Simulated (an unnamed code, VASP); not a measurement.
**One calculation of HfZr3Te8, two programs**

```xyz
12
Lattice="7.9400 0.0000 0.0000 -3.9700 6.8762 0.0000 0.0000 0.0000 7.0950" Properties=species:S:1:pos:R:3 pbc="T T T"
Zr   -1.9850    3.4381    0.0000
Zr    3.9700    0.0000    0.0000
Zr    1.9850    3.4381    0.0000
Hf    0.0000    0.0000    0.0000
Te    0.0000    2.2782    1.7942
Te   -1.9970    5.7371    1.7942
Te    3.9700    2.2921    1.8025
Te    1.9970    5.7371    1.7942
Te    1.9730    1.1391    5.3008
Te    0.0000    4.5841    5.2925
Te    5.9670    1.1391    5.3008
Te    3.9700    4.5980    5.3008
```

Alike in both runs: functional PBE; k mesh 6 × 6 × 6; occupations gaussian, width 0.1 eV; no spin polarisation.

The unnamed code relaxed the structure, and its values are those at the end. VASP's run is a single point on that final structure, the one shown.

```csv
,VASP,unnamed code
version,VASP 6.6.1,unnamed code
potentials or method,"VASP PAW PBE potentials, release 64 (Zr_sv, Hf_pv, Te)","scalar-relativistic, plane waves, PAW"
plane-wave cutoff (eV),520,420
valence electrons in the cell,94,190
```

|  | VASP | unnamed code | unnamed code less VASP |
| --- | --- | --- | --- |
| gap on the k mesh at the Fermi level (eV) | none | none | - |
| pressure (GPa) | 0.0 | 0.0 | +0.02 |
| rms of the force components (eV/Å) | 0.008 | 0.002 | -0.0059 |

A gap of «none» marks a metal or a gap that the smearing closes. The functional is the same, so the differences come from potentials, cutoffs and numerics. VASP's potentials hold 94 valence electrons a cell and the unnamed code's 190, so a difference there can come from the potentials and not from the codes.

Spin-orbit coupling is off throughout.

How long it took:

|  | unnamed code | VASP |
| --- | --- | --- |
| wall time | 47 s | not given |
| run on | 4 threads | 1 core |
| processor | Arm Neoverse V2 | Intel Xeon 8259CL |
| launch command | `dft run input.yaml --threads 4 --pin off --max-ram 8192MiB --backend cpu --events-out ev --progress --plain --runs-dir out` | `mpirun -np 1 vasp_std > vasp.out` |

Each time is that of a single run on a host shared with other jobs, which can slow it. The unnamed code's time covers its whole relaxation, of 2 steps. The unnamed code was a development build.
